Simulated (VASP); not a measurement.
# Nb (Fm-3m) in VASP: further runs

Nb is run at these levels: LDA; tasks: relaxation of cell and atoms, single point.

All numbers are computed with VASP 6.6.1; they aren't measurements. Logs are shortened: lines on timing, memory, paths and dates and some standing lists are left out, and cuts for length are marked.

**1. The cell of the first run**

The structure is cubic, space group Fm-3m (No. 225). The conventional cell has a = 3.844 Å, b = 3.844 Å, c = 3.844 Å, α = 90.00°, β = 90.00°, γ = 90.00°. Nb (site symmetry m-3m) has 12 Nb at 2.72 Å within 3.6 Å.

This isn't the form of Nb at room conditions, which is bcc.

**2. Relaxation of cell and atoms, LDA, target pressure 59 GPa, at which the enthalpy is minimised**

Contents of INCAR:

```
PREC = Accurate
ENCUT = 500
EDIFF = 1E-7
ISMEAR = -1
SIGMA = 0.1
LREAL = False
LASPH = True
NELM = 120
ALGO = Normal
ISIF = 3
LWAVE = False
LCHARG = False
IBRION = 2
NSW = 32
EDIFFG = -0.005
PSTRESS = 590.0
GGA_COMPAT = False
NELMIN = 4
```

Contents of KPOINTS:

```
regular mesh
0
Gamma
  17 17 17
```

Contents of POSCAR:

```
Nb
1.0
    0.0000000000      1.9222497792      1.9222497792
    1.9222497792      0.0000000000      1.9222497792
    1.9222497792      1.9222497792      0.0000000000
Nb
1
Direct
    0.0000000000      0.0000000000      0.0000000000
```

Potentials or basis: VASP PAW LDA potentials, release 64 (Nb_sv).

Run with:

```console
$ cat potpaw_LDA.64/Nb_sv/POTCAR > POTCAR
$ mpirun -np 1 vasp_std > vasp.out
```

OUTCAR:

```text
PREC = Accurate
   ENCUT = 500
   EDIFF = 1E-7
   ISMEAR = -1
   LREAL = False
   LASPH = True
   NELM = 120
   ISIF = 3
   IBRION = 2
   NSW = 32
   EDIFFG = -0.005
   PSTRESS = 590.0
   NELMIN = 4

 ion  position               nearest neighbor table
   1  0.000  0.000  0.000-

  LATTYP: Found a face centered cubic cell.
 ALAT       =     3.8444995584

  Lattice vectors:

 A1 = (   0.0000000000,   1.9222497792,   1.9222497792)
 A2 = (   1.9222497792,   0.0000000000,   1.9222497792)
 A3 = (   1.9222497792,   1.9222497792,   0.0000000000)

Analysis of symmetry for initial positions (statically):
=====================================================================
 Subroutine PRICEL returns:
 Original cell was already a primitive cell.

 Routine SETGRP: Setting up the symmetry group for a
 face centered cubic supercell.

 Subroutine GETGRP returns: Found 48 space group operations
 (whereof 48 operations were pure point group operations)
 out of a pool of 48 trial point group operations.

The static configuration has the point symmetry O_h .

Analysis of symmetry for dynamics (positions and initial velocities):
=====================================================================
 Subroutine PRICEL returns:
 Original cell was already a primitive cell.

 Routine SETGRP: Setting up the symmetry group for a
 face centered cubic supercell.

 Subroutine GETGRP returns: Found 48 space group operations
 (whereof 48 operations were pure point group operations)
 out of a pool of 48 trial point group operations.

The dynamic configuration has the point symmetry O_h .

 Subroutine INISYM returns: Found 48 space group operations
 (whereof 48 operations are pure point group operations),
 and found     1 'primitive' translations

----------------------------------------------------------------------------------------

                                     Primitive cell

  volume of cell :      14.2056

  direct lattice vectors                    reciprocal lattice vectors
     0.000000000  1.922249779  1.922249779    -0.260111878  0.260111878  0.260111878
     1.922249779  0.000000000  1.922249779     0.260111878 -0.260111878  0.260111878
     1.922249779  1.922249779  0.000000000     0.260111878  0.260111878 -0.260111878

  length of vectors
     2.718471708  2.718471708  2.718471708     0.450526988  0.450526988  0.450526988

  position of ions in fractional coordinates (direct lattice)
     0.000000000  0.000000000  0.000000000

  ion indices of the primitive-cell ions
   primitive index   ion index
                 1           1

----------------------------------------------------------------------------------------

 KPOINTS: regular mesh

Automatic generation of k-mesh.
 Grid dimensions read from file:
 generate k-points for:   17   17   17

 Generating k-lattice:

  Cartesian coordinates                     Fractional coordinates (reciprocal lattice)
    -0.015300699  0.015300699  0.015300699     0.058823529  0.000000000  0.000000000
     0.015300699 -0.015300699  0.015300699     0.000000000  0.058823529  0.000000000
     0.015300699  0.015300699 -0.015300699     0.000000000  0.000000000  0.058823529

  Length of vectors
     0.026501588  0.026501588  0.026501588

  Shift w.r.t. Gamma in fractional coordinates (k-lattice)
     0.000000000  0.000000000  0.000000000

 Subroutine IBZKPT returns following result:
 ===========================================

 Found    165 irreducible k-points:

 Following reciprocal coordinates:
            Coordinates               Weight
  0.000000  0.000000  0.000000      1.000000
  0.058824  0.000000  0.000000      8.000000
  0.117647  0.000000  0.000000      8.000000
  0.176471  0.000000  0.000000      8.000000
  0.235294  0.000000  0.000000      8.000000
  0.294118  0.000000  0.000000      8.000000
[... 16 lines left out ...]
 -0.176471  0.058824  0.000000     24.000000
 -0.117647  0.058824  0.000000     24.000000
 [... further k-points ...]
   k-points           NKPTS =    165   k-points in BZ     NKDIM =    165   number of bands    NBANDS=     10
   number of dos      NEDOS =    301   number of ions     NIONS =      1
   total plane-waves  NPLWV =   8000
   dimension x,y,z NGX =    20 NGY =   20 NGZ =   20
   dimension x,y,z NGXF=    40 NGYF=   40 NGZF=   40
   ions per type =               1
   NGX,Y,Z   is equivalent  to a cutoff of  12.23, 12.23, 12.23 a.u.
   NGXF,Y,Z  is equivalent  to a cutoff of  24.46, 24.46, 24.46 a.u.
 SYSTEM =  unknown system
   PREC   = accura    normal or accurate (medium, high low for compatibility)
   ISTART =      0    job   : 0-new  1-cont  2-samecut
   ICHARG =      2    charge: 1-file 2-atom 10-const
   ISPIN  =      1    spin polarized calculation?
   LNONCOLLINEAR =      F non collinear calculations
   LSORBIT =      F    spin-orbit coupling
   LASPH  =      T    aspherical Exc in radial PAW
   ENCUT  =  500.0 eV  36.75 Ry    6.06 a.u.   4.96  4.96  4.96*2*pi/ulx,y,z
   NELM   =    120;   NELMIN=  4; NELMDL= -5     # of ELM steps
   EDIFF  = 0.1E-06   stopping-criterion for ELM
   LREAL  =      F    real-space projection
   EDIFFG = -.5E-02   stopping-criterion for IOM
   NSW    =     32    number of steps for IOM
   IBRION =      2    ionic relax: 0-MD 1-quasi-New 2-CG
   NFREE  =      1    steps in history (QN), initial steepest desc. (CG)
   ISIF   =      3    stress and relaxation
   ISYM   =      2    0-nonsym 1-usesym 2-fastsym
   POTIM  = 0.5000    time-step for ionic-motion
   TEBEG  =    0.0;   TEEND  =   0.0 temperature during run
   PSTRESS=  590.0 pullay stress
   NELECT =      13.0000    total number of electrons
   NUPDOWN=      -1.0000    fix difference up-down
   EMIN   =  10.00;   EMAX   =-10.00  energy-range for DOS
   EFERMI =   0.00;   METHOD = LEGACY
   ISMEAR =    -1;   SIGMA  =   0.10  broadening in eV -4-tet -1-fermi 0-gaus
   EFERMI_NEDOS =   21; number of points for ismear=-14 and -15
   IALGO  =     38    algorithm
   IMIX   =      4    mixing-type and parameters
     AMIX     =   0.40;   BMIX     =  1.00
     AMIX_MAG =   1.60;   BMIX_MAG =  1.00
  volume/ion in A,a.u.               =      14.21        95.86
  Fermi-wavevector in a.u.,A,eV,Ry     =   1.589411  3.003551 34.371396  2.526226
  Thomas-Fermi vector in A             =   2.688264
   LORBIT       =      0    0 simple, 1 ext, 2 COOP (PROOUT), +10 PAW based schemes
   GGA     = CA    functional components
   LHFCALC =     F    Hartree Fock is set to
   AEXX    =    0.0000 exact exchange contribution
   IVDW    =     0    specifies the selected vdW correction
   LEPSILON=     F    determine dielectric tensor
   LRPA    =     F    only Hartree local field effects (RPA)
 conjugate gradient relaxation of ions
 non-spin polarized calculation
  energy-cutoff  :      500.00
  volume of cell :       14.21
 maximum number of plane-waves:       371
   NGX =  9   NGY =  9   NGZ =  9

--------------------------------------- Ionic step        1  -------------------------------------------

 number of electron      13.0000002 magnetization

 Free energy of the ion-electron system (eV)
  ---------------------------------------------------
  ext. energy  EPLUGINS =         0.00000000
  ---------------------------------------------------
  free energy    TOTEN  =       -10.35874176 eV

  energy without entropy =      -10.31647546  energy(sigma->0) =      -10.33760861

------------------------ aborting loop because EDIFF is reached ----------------------------------------

  FORCE on cell =-STRESS in cart. coord.  units (eV):
  Direction    XX          YY          ZZ          XY          YZ          ZX
  --------------------------------------------------------------------------------------
  -------------------------------------------------------------------------------------
  Total        5.2183949      5.2183949      5.2183949      0.0000000     -0.0000000      0.0000000
  in kB      588.5563775    588.5563775    588.5563775      0.0000000     -0.0000000      0.0000000
  external PRESSURE =      -1.4436225 kB  Pullay stress =     590.0000000 kB
[... 59 lines left out ...]
  enthalpy is  TOTEN    =        -5.1275148343 eV   P V=        5.2215099625

--------------------------------------- Ionic step        3  -------------------------------------------

 number of electron      13.0000002 magnetization

 Free energy of the ion-electron system (eV)
  ---------------------------------------------------
  ext. energy  EPLUGINS =         0.00000000
  ---------------------------------------------------
  free energy    TOTEN  =       -10.35668662 eV

  energy without entropy =      -10.31443681  energy(sigma->0) =      -10.33556171

 E-fermi :  15.1760     XC(G=0): -13.9840

 val. band max:       15.1735136954   @ k =   0.2941   0.0588   0.0000
 cond. band min:      15.1908594939   @ k =  -0.4706   0.2353   0.0588
 fundamental gap:      0.0173457986
 Fermi energy:        15.1759558374

 k-point     1 :       0.0000    0.0000    0.0000
  band No.  band energies     occupation
      1     -39.2999      2.00000
      2     -13.9830      2.00000
      3     -13.9830      2.00000
      4     -13.9830      2.00000
      5       8.5532      2.00000
      6      14.9169      1.86050
      7      14.9169      1.86050
      8      14.9169      1.86050
      9      18.6937      0.00000
     10      18.6937      0.00000
[... 287 lines left out ...]
 k-point    24 :      -0.1176    0.0588    0.0000
  band No.  band energies     occupation
      1     -39.1863      2.00000
      2     -14.5622      2.00000
      3     -14.1263      2.00000
      4     -14.0236      2.00000
      5       9.6019      2.00000
      6      14.1449      1.99993
      7      15.3629      0.26717
      8      15.4246      0.15360
      9      17.8788      0.00000
     10      18.6950      0.00000

 [... further k-points ...]

------------------------ aborting loop because EDIFF is reached ----------------------------------------

  FORCE on cell =-STRESS in cart. coord.  units (eV):
  Direction    XX          YY          ZZ          XY          YZ          ZX
  --------------------------------------------------------------------------------------
  -------------------------------------------------------------------------------------
  Total        5.2291379      5.2291379      5.2291379     -0.0000000     -0.0000000      0.0000000
  in kB      590.0000966    590.0000966    590.0000966     -0.0000000     -0.0000000      0.0000000
  external PRESSURE =       0.0000966 kB  Pullay stress =     590.0000000 kB
[... 16 lines left out ...]
  FREE ENERGIE OF THE ION-ELECTRON SYSTEM (eV)
  ---------------------------------------------------
  free  energy   TOTEN  =       -10.3566866174 eV

  energy  without entropy=      -10.3144368058  energy(sigma->0) =      -10.33556171

  enthalpy is  TOTEN    =        -5.1275495552 eV   P V=        5.2291370622

 reached required accuracy - stopping structural energy minimisation
```

It took 48 s on 1 thread of Intel Xeon 8481C, shared host; peak memory 0.13 GiB.

What came out:

- Free energy: -10.3567 eV
- Relaxed volume: 14.20 Å³/atom
- Relaxed cell: a = 2.718 Å, b = 2.718 Å, c = 2.718 Å, α = 60.00°, β = 60.00°, γ = 60.00°
- Space group after relaxing (to 0.1 Å): Fm-3m (No. 225)
- Energy change on relaxing (the run minimises the enthalpy): +2.1 meV/atom
- Ionic steps: 3
- Pressure after relaxing: 59.0 GPa
- Band gap on the k mesh: zero (an odd number of electrons rules out a gap without spin polarisation)

The path:
| step | energy change (eV) | largest force (eV/Å) | pressure (GPa) | volume (Å³) |
| --- | --- | --- | --- | --- |
| 1 | 0.0000 | 0.0000 | 58.86 | 14.21 |
| 2 | 0.0097 | 0.0000 | 59.54 | 14.18 |
| 3 | 0.0021 | 0.0000 | 59.00 | 14.20 |

Final structure:
```yaml
crystal:
  lattice:
    - [0.00000, 1.92200, 1.92200]
    - [1.92200, 0.00000, 1.92200]
    - [1.92200, 1.92200, 0.00000]
  atoms:
    - { symbol: Nb, position: [0.00000, 0.00000, 0.00000] }
```

Caveat: the cell is relaxed towards a set pressure, so the run minimises the enthalpy, not the energy.

**3. Single point, LDA (14.19 Å³/atom)**

Contents of INCAR:

```
ALGO = Normal ; EDIFF = 1E-6
ENCUT = 500 ; GGA_COMPAT = F
ISIF = 2 ; ISMEAR = -1
LASPH = T ; LCHARG = F
LREAL = F ; LWAVE = F
NBANDS = 12 ; NELM = 120
PREC = Accurate ; SIGMA = 0.1
```

Contents of KPOINTS:

```
k-points
0
Gamma
  17 17 17
```

Contents of POSCAR:

```
Nb
1.0
    0.0000000000      1.9217528481      1.9217528481
    1.9217528481      0.0000000000      1.9217528481
    1.9217528481      1.9217528481      0.0000000000
Nb
1
Direct
    0.0000000000      0.0000000000      0.0000000000
```

Potentials or basis: VASP PAW LDA potentials, release 64 (Nb_sv).

Run with:

```console
$ cat potpaw_LDA.64/Nb_sv/POTCAR > POTCAR
$ mpirun -np 1 vasp_std > vasp.out
```

It took 14 s on 1 thread of Intel Xeon 8481C, shared host; peak memory 0.14 GiB.

Results (log left out):

| Item | Value |
| --- | --- |
| Free energy | -10.3547 eV |
| Pressure | 59.2 GPa |
| Band gap on the k mesh | zero (an odd number of electrons rules out a gap without spin polarisation) |

Levels at points of the mesh, in eV from the Fermi level:
| k point | band 4 | band 5 | band 6 | band 7 | band 8 | band 9 |
| --- | --- | --- | --- | --- | --- | --- |
| (0.00, 0.00, 0.00) | -29.16 | -6.62 | -0.26 | -0.26 | -0.26 | 3.52 |

Caveat: the cell stands under pressure.
